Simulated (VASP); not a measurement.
Wanted: the native input for a VASP 6.6.1 run.

* Task: single point
* Functional: PBE
* Potentials or basis: VASP PAW PBE potentials, release 64 (Hf_pv, Ga_d, Te)
* Cutoff: 520 eV
* k mesh: 4 × 4 × 4
* Occupations: gaussian, width 0.1 eV
* Spin: no spin polarisation
* Dipole correction: no
* Further INCAR settings: ALGO = Normal; EDIFF = 1e-06; NBANDS = 36

The structure of HfGa2Te3 lies in POSCAR:

```
HfGa2Te3
1.0
   -2.9156989708      2.9156989708      6.1921283937
    2.9156989708     -2.9156989708      6.1921283937
    2.9156989708      2.9156989708     -6.1921283937
Hf Ga Te
1 2 3
Direct
    0.5000000000      0.5000000000      0.0000000000
    0.7500000000      0.2500000000      0.5000000000
    0.2500000000      0.7500000000      0.5000000000
    0.5000000000      0.0000000000      0.5000000000
    0.0000000000      0.5000000000      0.5000000000
    0.0000000000      0.0000000000      0.0000000000
```

The cell was generated, and may not be a known phase.

These files were run (other wordings do the same):

INCAR

```
SYSTEM = HfGa2Te3
ALGO = Normal
EDIFF = 1E-6
ENCUT = 520
GGA = PE
ISIF = 2
ISMEAR = 0
LASPH = .True.
LCHARG = .False.
LREAL = .False.
LWAVE = .False.
NBANDS = 36
NELM = 80
PREC = Accurate
SIGMA = 0.1
```

KPOINTS

```
k-points
0
Gamma
  4 4 4
  0 0 0
```

Potentials or basis: VASP PAW PBE potentials, release 64 (Hf_pv, Ga_d, Te).

Command:

```bash
$ cat potpaw_PBE.64/Hf_pv/POTCAR potpaw_PBE.64/Ga_d/POTCAR potpaw_PBE.64/Te/POTCAR > POTCAR
$ mpirun -np 1 vasp_std > vasp.out
```

Results of the run:

The pressure is 0.2 GPa. The band gap on the k mesh is zero (bands 27 and 28 overlap by 0.99 eV).

Caveat: spin-orbit coupling is left out, which moves the levels of the heavy elements.

Wall time 70 s on 1 thread of Intel(R) Xeon(R) 6975P-C (Granite Rapids), on a shared host, peak memory 0.46 GiB.
